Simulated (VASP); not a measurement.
Input of a VASP 6.6.1 run:

The input INCAR:

```
SYSTEM = Ti3Cd
ALGO = Normal
EDIFF = 1E-7
EDIFFG = -0.03
ENCUT = 500
GGA = CA
GGA_COMPAT = .False.
IBRION = 2
ISIF = 3
ISMEAR = -1
LASPH = .True.
LCHARG = .False.
LREAL = .False.
LWAVE = .False.
NELM = 120
NELMIN = 4
NSW = 80
PREC = Accurate
SIGMA = 0.1
```

KPOINTS

```
k-points
0
Gamma
  7 7 7
  0 0 0
```

Contents of POSCAR:

```
Ti3Cd
1.0
    0.0000000000      3.2090069327      3.2090069327
    3.2090069327      0.0000000000      3.2090069327
    3.2090069327      3.2090069327      0.0000000000
Cd Ti
1 3
Direct
    0.0000000000      0.0000000000      0.0000000000
    0.5000000000      0.5000000000      0.5000000000
    0.2500000000      0.2500000000      0.2500000000
    0.7500000000      0.7500000000      0.7500000000
```

Potentials or basis: VASP PAW LDA potentials, release 64 (Cd, Ti_sv).

The run is started by

```sh
$ cat potpaw_LDA.64/Cd/POTCAR potpaw_LDA.64/Ti_sv/POTCAR > POTCAR
$ mpirun -np 1 vasp_std > vasp.out
```

(1) What does it give for the band gap on the k mesh?

Answers

(1) zero (bands 24 and 25 overlap by 0.25 eV).

Caveat: the relaxation stopped at its first step, so nothing moved.

Time and hardware: the LDA cell relaxation behind this (4 atoms in its input) took 55 s of wall time on one MPI rank of Intel Xeon 8481C. The host was shared with other jobs, which can slow a run.
